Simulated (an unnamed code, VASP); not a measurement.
**Cd4CuAu3 in VASP and in the unnamed code**

```xyz
16
Lattice="6.6400 0.0000 0.0000 0.0000 6.6400 0.0000 0.0000 0.0000 6.6400" Properties=species:S:1:pos:R:3 pbc="T T T"
Cd    1.6600    1.6600    1.6600
Cd    1.6600    1.6600    4.9800
Cd    1.6600    4.9800    1.6600
Cd    1.6600    4.9800    4.9800
Cd    4.9800    1.6600    1.6600
Cd    4.9800    1.6600    4.9800
Cd    4.9800    4.9800    1.6600
Cd    4.9800    4.9800    4.9800
Au    0.0000    0.0000    0.0000
Au    0.0000    0.0000    3.3200
Au    0.0000    3.3200    0.0000
Au    3.3200    0.0000    0.0000
Au    3.3200    0.0000    3.3200
Au    3.3200    3.3200    3.3200
Cu    0.0000    3.3200    3.3200
Cu    3.3200    3.3200    0.0000
```

Alike in both runs: task single point; functional r2SCAN; k mesh 3 × 3 × 3; occupations methfessel-paxton of order 1, width 0.15 eV; no spin polarisation.

```csv
,VASP,unnamed code
version,VASP 6.6.1,unnamed code
potentials or method,"VASP PAW PBE potentials, release 64 (Cd, Au, Cu), cutoff 520 eV","plane waves, PAW"
valence electrons in the cell,184,312
```

The unnamed code gave:

```
pressure (GPa)                     : -0.3
rms of the force components (eV/Å) : 0.157
```

Task: What did VASP give for the same quantities?

Result: Pressure (GPa): 0.4; rms of the force components (eV/Å): 0.162.

VASP's potentials were made for PBE, not for r2SCAN. VASP's potentials hold 184 valence electrons a cell and the unnamed code's 312, so a difference there can come from the potentials and not from the codes.

Neither program's run includes spin-orbit coupling.
